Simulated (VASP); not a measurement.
# V2Br (P6/mmm) in VASP: further runs

Runs on V2Br. Level: PBE. Tasks: single point, relaxation of cell and atoms.

All numbers are computed with VASP 6.6.1; they aren't measurements. Logs are shortened: lines on timing, memory, paths and dates and some standing lists are left out, and cuts for length are marked.

### Step 1. The cell of the first run

It takes space group P6/mmm (No. 191, hexagonal). Conventional cell: a = 3.817 Å, b = 3.817 Å, c = 4.121 Å, α = 90.00°, β = 90.00°, γ = 120.00°. V (site symmetry -6m2) has 3 V at 2.20 Å within 2.9 Å. Within 4.2 Å of Br (site symmetry 6/mmm) lie 12 V at 3.02 Å and 8 Br at 3.82 to 4.12 Å.

### Step 2. Single point, PBE, collinear spin, ferromagnetic start

File INCAR:

```
SYSTEM = V2Br
ALGO = Normal ; EDIFF = 1E-7
ENCUT = 520 ; GGA = PE
ISIF = 2 ; ISMEAR = 0
ISPIN = 2 ; LASPH = .True.
LCHARG = .False. ; LMAXMIX = 4
LORBIT = 11 ; LREAL = .False.
LWAVE = .False. ; MAGMOM = 2 2 0
NBANDS = 28 ; NELM = 150
PREC = Accurate ; SIGMA = 0.1
```

File KPOINTS:

```
k-points
0
Gamma
  6 6 4
  0 0 0
```

File POSCAR:

```
V2Br
1.0
    3.8168427255      0.0000000000      0.0000000000
   -1.9084213628      3.3054827626      0.0000000000
    0.0000000000      0.0000000000      4.1211757003
V Br
2 1
Direct
    0.3333333333      0.6666666667      0.5000000000
    0.6666666667      0.3333333333      0.5000000000
    0.0000000000      0.0000000000      0.0000000000
```

Potentials or basis: VASP PAW PBE potentials, release 64 (V_sv, Br).

Run with:

```console
> cat potpaw_PBE.64/V_sv/POTCAR potpaw_PBE.64/Br/POTCAR > POTCAR
> mpirun -np 1 vasp_std > vasp.out
```

OUTCAR:

```text
SYSTEM = V2Br
   EDIFF = 1E-7
   ENCUT = 520
   GGA = PE
   ISIF = 2
   ISMEAR = 0
   ISPIN = 2
   LASPH = .True.
   LORBIT = 11
   LREAL = .False.
   NELM = 150
   PREC = Accurate

 ion  position               nearest neighbor table
   1  0.333  0.667  0.500-   2 2.20   2 2.20   2 2.20
   2  0.667  0.333  0.500-   1 2.20   1 2.20   1 2.20
   3  0.000  0.000  0.000-

  LATTYP: Found a hexagonal cell.
 ALAT       =     3.8168427255
 C/A-ratio  =     1.0797342193

  Lattice vectors:

 A1 = (   3.8168427255,   0.0000000000,   0.0000000000)
 A2 = (  -1.9084213628,   3.3054827626,   0.0000000000)
 A3 = (   0.0000000000,   0.0000000000,   4.1211757003)

Analysis of symmetry for initial positions (statically):
=====================================================================
 Subroutine PRICEL returns:
 Original cell was already a primitive cell.

 Routine SETGRP: Setting up the symmetry group for a
 hexagonal supercell.

 Subroutine GETGRP returns: Found 24 space group operations
 (whereof 24 operations were pure point group operations)
 out of a pool of 24 trial point group operations.

The static configuration has the point symmetry D_6h.

Analysis of symmetry for dynamics (positions and initial velocities):
=====================================================================
 Subroutine PRICEL returns:
 Original cell was already a primitive cell.

 Routine SETGRP: Setting up the symmetry group for a
 hexagonal supercell.

 Subroutine GETGRP returns: Found 24 space group operations
 (whereof 24 operations were pure point group operations)
 out of a pool of 24 trial point group operations.

The dynamic configuration has the point symmetry D_6h.

Analysis of structural, dynamic, and magnetic symmetry:
=====================================================================
 Subroutine PRICEL returns:
 Original cell was already a primitive cell.

 Routine SETGRP: Setting up the symmetry group for a
 hexagonal supercell.

 Subroutine GETGRP returns: Found 24 space group operations
 (whereof 24 operations were pure point group operations)
 out of a pool of 24 trial point group operations.

The overall configuration has the point symmetry D_6h.

 Subroutine INISYM returns: Found 24 space group operations
 (whereof 24 operations are pure point group operations),
 and found     1 'primitive' translations

----------------------------------------------------------------------------------------

                                     Primitive cell

  volume of cell :      51.9948

  direct lattice vectors                    reciprocal lattice vectors
     3.816842725  0.000000000  0.000000000     0.261996648  0.151263835  0.000000000
    -1.908421363  3.305482763  0.000000000     0.000000000  0.302527670  0.000000000
     0.000000000  0.000000000  4.121175700     0.000000000  0.000000000  0.242649203

  length of vectors
     3.816842725  3.816842726  4.121175700     0.302527670  0.302527670  0.242649203

  position of ions in fractional coordinates (direct lattice)
     0.333333333  0.666666667  0.500000000
     0.666666667  0.333333333  0.500000000
     0.000000000  0.000000000  0.000000000

  ion indices of the primitive-cell ions
   primitive index   ion index
                 1           1
                 2           2
                 3           3

----------------------------------------------------------------------------------------

 KPOINTS: k-points

Automatic generation of k-mesh.
 Grid dimensions read from file:
 generate k-points for:    6    6    4

 Generating k-lattice:

  Cartesian coordinates                     Fractional coordinates (reciprocal lattice)
     0.043666108  0.025210639  0.000000000     0.166666667 -0.000000000  0.000000000
     0.000000000  0.050421278  0.000000000     0.000000000  0.166666667  0.000000000
     0.000000000  0.000000000  0.060662301     0.000000000  0.000000000  0.250000000

  Length of vectors
     0.050421278  0.050421278  0.060662301

  Shift w.r.t. Gamma in fractional coordinates (k-lattice)
     0.000000000  0.000000000  0.000000000

 Subroutine IBZKPT returns following result:
 ===========================================

 Found     21 irreducible k-points:

 Following reciprocal coordinates:
            Coordinates               Weight
  0.000000  0.000000  0.000000      1.000000
  0.166667 -0.000000  0.000000      6.000000
  0.333333  0.000000  0.000000      6.000000
  0.500000  0.000000  0.000000      3.000000
  0.166667  0.166667  0.000000      6.000000
  0.333333  0.166667  0.000000     12.000000
[... 13 lines left out ...]
  0.333333  0.166667  0.500000     12.000000
  0.333333  0.333333  0.500000      2.000000
   k-points           NKPTS =     21   k-points in BZ     NKDIM =     21   number of bands    NBANDS=     28
   number of dos      NEDOS =    301   number of ions     NIONS =      3
   total plane-waves  NPLWV =  25088
   dimension x,y,z NGX =    28 NGY =   28 NGZ =   32
   dimension x,y,z NGXF=    56 NGYF=   56 NGZF=   64
   ions per type =               2   1
   NGX,Y,Z   is equivalent  to a cutoff of  12.20, 12.20, 12.91 a.u.
   NGXF,Y,Z  is equivalent  to a cutoff of  24.39, 24.39, 25.82 a.u.
 SYSTEM =  V2Br
   PREC   = accura    normal or accurate (medium, high low for compatibility)
   ISTART =      0    job   : 0-new  1-cont  2-samecut
   ICHARG =      2    charge: 1-file 2-atom 10-const
   ISPIN  =      2    spin polarized calculation?
   LNONCOLLINEAR =      F non collinear calculations
   LSORBIT =      F    spin-orbit coupling
   LASPH  =      T    aspherical Exc in radial PAW
   ENCUT  =  520.0 eV  38.22 Ry    6.18 a.u.   7.10  7.10  7.66*2*pi/ulx,y,z
   NELM   =    150;   NELMIN=  2; NELMDL= -5     # of ELM steps
   EDIFF  = 0.1E-06   stopping-criterion for ELM
   LREAL  =      F    real-space projection
   EDIFFG = 0.1E-05   stopping-criterion for IOM
   NSW    =      0    number of steps for IOM
   IBRION =     -1    ionic relax: 0-MD 1-quasi-New 2-CG
   NFREE  =      0    steps in history (QN), initial steepest desc. (CG)
   ISIF   =      2    stress and relaxation
   ISYM   =      2    0-nonsym 1-usesym 2-fastsym
   POTIM  = 0.5000    time-step for ionic-motion
   TEBEG  =    0.0;   TEEND  =   0.0 temperature during run
   PSTRESS=    0.0 pullay stress
   NELECT =      33.0000    total number of electrons
   NUPDOWN=      -1.0000    fix difference up-down
   EMIN   =  10.00;   EMAX   =-10.00  energy-range for DOS
   EFERMI =   0.00;   METHOD = LEGACY
   ISMEAR =     0;   SIGMA  =   0.10  broadening in eV -4-tet -1-fermi 0-gaus
   EFERMI_NEDOS =   21; number of points for ismear=-14 and -15
   IALGO  =     38    algorithm
   IMIX   =      4    mixing-type and parameters
     AMIX     =   0.40;   BMIX     =  1.00
     AMIX_MAG =   1.60;   BMIX_MAG =  1.00
  volume/ion in A,a.u.               =      17.33       116.96
  Fermi-wavevector in a.u.,A,eV,Ry     =   1.406888  2.658632 26.930454  1.979333
  Thomas-Fermi vector in A             =   2.529202
   LORBIT       =     11    0 simple, 1 ext, 2 COOP (PROOUT), +10 PAW based schemes
   GGA     = PE    functional components
   LHFCALC =     F    Hartree Fock is set to
   AEXX    =    0.0000 exact exchange contribution
   IVDW    =     0    specifies the selected vdW correction
   LEPSILON=     F    determine dielectric tensor
   LRPA    =     F    only Hartree local field effects (RPA)
 spin polarized calculation
 Gauss-broadening in eV      SIGMA  =   0.10
  energy-cutoff  :      520.00
  volume of cell :       51.99
 maximum number of plane-waves:      1413
   NGX = 15   NGY = 15   NGZ = 15

 number of electron      33.0000010 magnetization       0.0436636

 number of electron      33.0000010 magnetization      -0.0011126

 Free energy of the ion-electron system (eV)
  ---------------------------------------------------
  ext. energy  EPLUGINS =         0.00000000
  ---------------------------------------------------
  free energy    TOTEN  =       -15.89734037 eV

  energy without entropy =      -15.87444437  energy(sigma->0) =      -15.88589237

 E-fermi :   8.0682     XC(G=0): -11.2042

 val. band max:        8.0414988971   @ k =   0.1667   0.1667   0.2500
 cond. band min:       8.0736791303   @ k =   0.3333   0.1667   0.0000
 fundamental gap:      0.0321802332
 Fermi energy:         8.0681783013

 spin component 1

 k-point     1 :       0.0000    0.0000    0.0000
  band No.  band energies     occupation
      1     -55.5179      1.00000
      2     -54.8337      1.00000
      3     -29.8256      1.00000
      4     -29.8256      1.00000
      5     -29.5592      1.00000
      6     -29.0867      1.00000
[... 20 lines left out ...]
     27      16.0239      0.00000
     28      19.5297      0.00000

 k-point     2 :       0.1667   -0.0000    0.0000
  band No.  band energies     occupation
      1     -55.4790      1.00000
      2     -54.8757      1.00000
      3     -29.8645      1.00000
      4     -29.7558      1.00000
      5     -29.5314      1.00000
      6     -29.1149      1.00000
[... 20 lines left out ...]
     27      14.7389      0.00000
     28      19.5371      0.00000

 k-point     3 :       0.3333    0.0000    0.0000
  band No.  band energies     occupation
      1     -55.3778      1.00000
      2     -54.9830      1.00000
      3     -29.9365      1.00000
      4     -29.5904      1.00000
      5     -29.4598      1.00000
      6     -29.1874      1.00000
[... 522 lines left out ...]
      2     -55.0679      1.00000
      3     -30.0042      1.00000
      4     -29.4080      1.00000
      5     -29.3971      1.00000
      6     -29.2493      1.00000
[... 20 lines left out ...]
     27      14.9842      0.00000
     28      19.7617      0.00000

 k-point    21 :       0.3333    0.3333    0.5000
  band No.  band energies     occupation
      1     -55.1826      1.00000
      2     -55.1826      1.00000
      3     -30.0492      1.00000
      4     -29.3287      1.00000
      5     -29.3287      1.00000
      6     -29.0743      1.00000
[... 20 lines left out ...]
     27      15.2837      0.00000
     28      19.0310      0.00000
 Fermi energy:         8.0681783013

 spin component 2

 k-point     1 :       0.0000    0.0000    0.0000
  band No.  band energies     occupation
      1     -55.5183      1.00000
      2     -54.8341      1.00000
      3     -29.8260      1.00000
      4     -29.8260      1.00000
      5     -29.5596      1.00000
      6     -29.0871      1.00000
[... 20 lines left out ...]
     27      16.0236      0.00000
     28      19.5277      0.00000

 k-point     2 :       0.1667   -0.0000    0.0000
  band No.  band energies     occupation
      1     -55.4794      1.00000
      2     -54.8761      1.00000
      3     -29.8649      1.00000
      4     -29.7562      1.00000
      5     -29.5318      1.00000
      6     -29.1153      1.00000
[... 20 lines left out ...]
     27      14.7387      0.00000
     28      19.5369      0.00000

 k-point     3 :       0.3333    0.0000    0.0000
  band No.  band energies     occupation
      1     -55.3782      1.00000
      2     -54.9834      1.00000
      3     -29.9369      1.00000
      4     -29.5908      1.00000
      5     -29.4602      1.00000
      6     -29.1877      1.00000
[... 523 lines left out ...]
      3     -30.0046      1.00000
      4     -29.4084      1.00000
      5     -29.3975      1.00000
      6     -29.2497      1.00000
[... 20 lines left out ...]
     27      14.9840      0.00000
     28      19.7616      0.00000

 k-point    21 :       0.3333    0.3333    0.5000
  band No.  band energies     occupation
      1     -55.1830      1.00000
      2     -55.1830      1.00000
      3     -30.0496      1.00000
      4     -29.3291      1.00000
      5     -29.3291      1.00000
      6     -29.0747      1.00000
[... 20 lines left out ...]
     27      15.2835      0.00000
     28      19.0309      0.00000

------------------------ aborting loop because EDIFF is reached ----------------------------------------

  FORCE on cell =-STRESS in cart. coord.  units (eV):
  Direction    XX          YY          ZZ          XY          YZ          ZX
  --------------------------------------------------------------------------------------
  -------------------------------------------------------------------------------------
  Total        2.6413540      2.6413540     -0.2123168     -0.0000000      0.0000000     -0.0000000
  in kB       81.3910956     81.3910956     -6.5423635     -0.0000000      0.0000000     -0.0000000
  external PRESSURE =      52.0799426 kB  Pullay stress =       0.0000000 kB

 VOLUME and BASIS-vectors are now :
 -----------------------------------------------------------------------------
  energy-cutoff  :      520.00
  volume of cell :       51.99
      direct lattice vectors                 reciprocal lattice vectors
     3.816842725  0.000000000  0.000000000     0.261996648  0.151263835  0.000000000
    -1.908421363  3.305482763  0.000000000     0.000000000  0.302527670  0.000000000
     0.000000000  0.000000000  4.121175700     0.000000000  0.000000000  0.242649203

 POSITION                                       TOTAL-FORCE (eV/Angst)
 -----------------------------------------------------------------------------------
     -0.00000      2.20366      2.06059         0.000000     -0.000000     -0.000000
      1.90842      1.10183      2.06059        -0.000000      0.000000      0.000000
      0.00000      0.00000      0.00000        -0.000000      0.000000      0.000000
 -----------------------------------------------------------------------------------
    total drift:                               -0.000000      0.000000     -0.000000

  FREE ENERGIE OF THE ION-ELECTRON SYSTEM (eV)
  ---------------------------------------------------
  free  energy   TOTEN  =       -15.8973403711 eV

  energy  without entropy=      -15.8744443663  energy(sigma->0) =      -15.88589237

 total charge

# of ion       s       p       d       tot
------------------------------------------
    1        2.306   6.089   3.547  11.942
    2        2.306   6.089   3.547  11.942
    3        1.648   3.051   0.081   4.780
--------------------------------------------------
tot          6.260  15.229   7.175  28.664

 magnetization (x)

# of ion       s       p       d       tot
------------------------------------------
    1       -0.000  -0.000  -0.000  -0.000
    2       -0.000  -0.000  -0.000  -0.000
    3       -0.000  -0.000  -0.000  -0.000
--------------------------------------------------
tot         -0.000  -0.000  -0.001  -0.001
```

It used 55 s of CPU time on 1 thread of Intel Xeon 8259CL, on a shared host.

Results:

```
Free energy                                           : -15.8973 eV
Pressure                                              : 5.2 GPa
Net moment                                            : 0.00 μB per cell
Valence electrons inside the program's atomic spheres : V 11.94; Br 4.78
```

Caveat: the k points lie up to 0.38 Å⁻¹ apart; the moments typed at the start vanished in this run.

### Step 3. Single point, PBE

This run uses another cell than the first one, of 16.19 Å³/atom.

File INCAR:

```
SYSTEM = V2Br
ALGO = Normal
EDIFF = 1E-6
ENCUT = 520
GGA = PE
ISIF = 2
ISMEAR = 0
LASPH = .TRUE.
LCHARG = .FALSE.
LREAL = .FALSE.
LWAVE = .FALSE.
NBANDS = 24
NELM = 100
PREC = Accurate
SIGMA = 0.1
```

File KPOINTS:

```
k-points
0
G
  12 12 16
  0 0 0
```

File POSCAR:

```
V2Br
1.0
    4.3810959236      0.0000000000      0.0000000000
   -2.1905479618      3.7941403663      0.0000000000
    0.0000000000      0.0000000000      2.9222049382
V Br
2 1
Direct
    0.3333333333      0.6666666667      0.5000000000
    0.6666666667      0.3333333333      0.5000000000
    0.0000000000      0.0000000000      0.0000000000
```

Potentials or basis: VASP PAW PBE potentials, release 64 (V_sv, Br).

Run with:

```console
> cat potpaw_PBE.64/V_sv/POTCAR potpaw_PBE.64/Br/POTCAR > POTCAR
> mpirun -np 1 vasp_std > vasp.out
```

Run time: 3 min. Hardware: 1 thread of Intel Xeon 8259CL, shared host; peak memory 0.31 GiB.

Results (log left out):

```yaml
Free_energy: -16.7002 eV
Pressure: 0.0 GPa
Band_gap_on_the_k_mesh: zero (an odd number of electrons rules out a gap without spin polarisation)
```

Levels at points of the mesh, in eV from the Fermi level:
```
           k point  band 13  band 14  band 15  band 16  band 17  band 18  band 19  band 20
(0.00, 0.00, 0.00)    -2.02    -1.50    -0.60    -0.60    -0.60     0.48     0.48     1.73
(0.50, 0.00, 0.00)    -2.41    -1.28    -1.07    -1.01     0.19     1.13     1.41     1.45
(0.00, 0.00, 0.50)    -2.03    -2.03    -0.80    -0.80     0.17     0.17     0.29     0.73
(0.50, 0.00, 0.50)    -1.78    -1.24    -1.04    -0.93     0.48     0.96     0.99     1.91
```

Caveat: the run has no spin polarisation.

(Part 1 of 2 ends here.)

The gap in the log of VASP goes by the Fermi energy; the results here count the filled bands.